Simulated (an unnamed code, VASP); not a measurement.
## BP: VASP beside the unnamed code

The input POSCAR:

```
BP
1.0
    3.1631428092      0.0000000000      0.0000000000
   -1.5815714046      2.7393620286      0.0000000000
    0.0000000000      0.0000000000     21.3400000000
B P
1 1
Direct
    0.3333333333      0.6666666667      0.6466843024
    0.0000000000      0.0000000000      0.6455132354
```

File INCAR.step1:

```
PREC     = Accurate       # precision mode
ENCUT    = 420            # plane-wave cutoff, eV
EDIFF    = 1E-5           # SCF threshold, eV
ISMEAR   = 0              # smearing method
SIGMA    = 0.04           # smearing width, eV
LREAL    = F              # projectors in reciprocal space
LASPH    = T              # aspherical terms in the spheres
NELM     = 120            # most SCF steps
ALGO     = Normal         # electronic algorithm
ISIF     = 2              # what is computed and relaxed
LWAVE    = T              # write WAVECAR
LCHARG   = F              # write CHGCAR
LDIPOL   = T            
IDIPOL   = 3            
DIPOL    = 0.5 0.5 0.646
GGA      = PE             # functional
NBANDS   = 11             # bands
GGA_COMPAT= F            
NELMDL   = -8
```

Contents of INCAR.step2:

```
PREC     = Accurate       # precision mode
ENCUT    = 420            # plane-wave cutoff, eV
EDIFF    = 1E-6           # SCF threshold, eV
ISMEAR   = 0              # smearing method
SIGMA    = 0.04           # smearing width, eV
LREAL    = F              # projectors in reciprocal space
LASPH    = T              # aspherical terms in the spheres
NELM     = 120            # most SCF steps
ALGO     = Normal         # electronic algorithm
ISIF     = 2              # what is computed and relaxed
LWAVE    = F              # write WAVECAR
LCHARG   = F              # write CHGCAR
LDIPOL   = T            
IDIPOL   = 3            
DIPOL    = 0.5 0.5 0.646
GGA      = PE             # functional
LHFCALC  = T              # exact exchange
HFSCREEN = 0.2079         # screening, 1/A
PRECFOCK = Normal       
ISTART   = 1            
NBANDS   = 11             # bands
GGA_COMPAT= F
```

File KPOINTS:

```
Automatic mesh
0
Gamma
  6 6 1
```

Input for the unnamed code:

```yaml
crystal:
  lattice:
    - [3.1631428092, 0.0, 0.0]
    - [-1.5815714046, 2.7393620286, 0.0]
    - [0.0, 0.0, 21.34]
  atoms:
    - { symbol: B, position: [0.3333333333, 0.6666666667, 0.6466843024] }
    - { symbol: P, position: [0.0, 0.0, 0.6455132354] }
basis:
  ecutwfc: 420
kpoints:
  mp_grid: { grid: [6, 6, 1] }
hamiltonian:
  xc: hse06
  pseudopotentials: { kind: paw, paw: { folder: soft_1 } }
scf:
  occupations: { method: gaussian, width: 0.04 }
  n_extra_bands: 6
  max_iter: 160
output:
  eigenvalues: true
efield:
  axis: 3
  dipole_correction: true
```

Alike in both runs: task single point; functional HSE06; k mesh 6 × 6 × 1; occupations gaussian, width 0.04 eV; no spin polarisation.

|  | VASP | unnamed code |
| --- | --- | --- |
| version | VASP 6.6.1 | unnamed code |
| potentials or method | VASP PAW PBE potentials, release 64 (B, P), cutoff 420 eV | scalar-relativistic, plane waves, PAW |
| valence electrons in the cell | 8 | 8 |

|  | VASP | unnamed code | unnamed code less VASP |
| --- | --- | --- | --- |
| gap on the k mesh at the Fermi level (eV) | 1.30 | 1.29 | -0.014 |
| least direct gap on the mesh (eV) | 1.30 | 1.29 | -0.014 |

With one functional, cell and mesh, what is left measures potentials, basis and numerics.

How long it took:

- unnamed code: 14 s of wall time on 2 threads of an Arm Neoverse V2, started by `dft run input.yaml --threads 2 --pin off --max-ram 5120MiB --backend cpu --events-out ev --progress --plain --runs-dir out`.

Each run was timed once on a shared host, so it is rough. A run may also have computed things that aren't shown. The unnamed code was a development build.
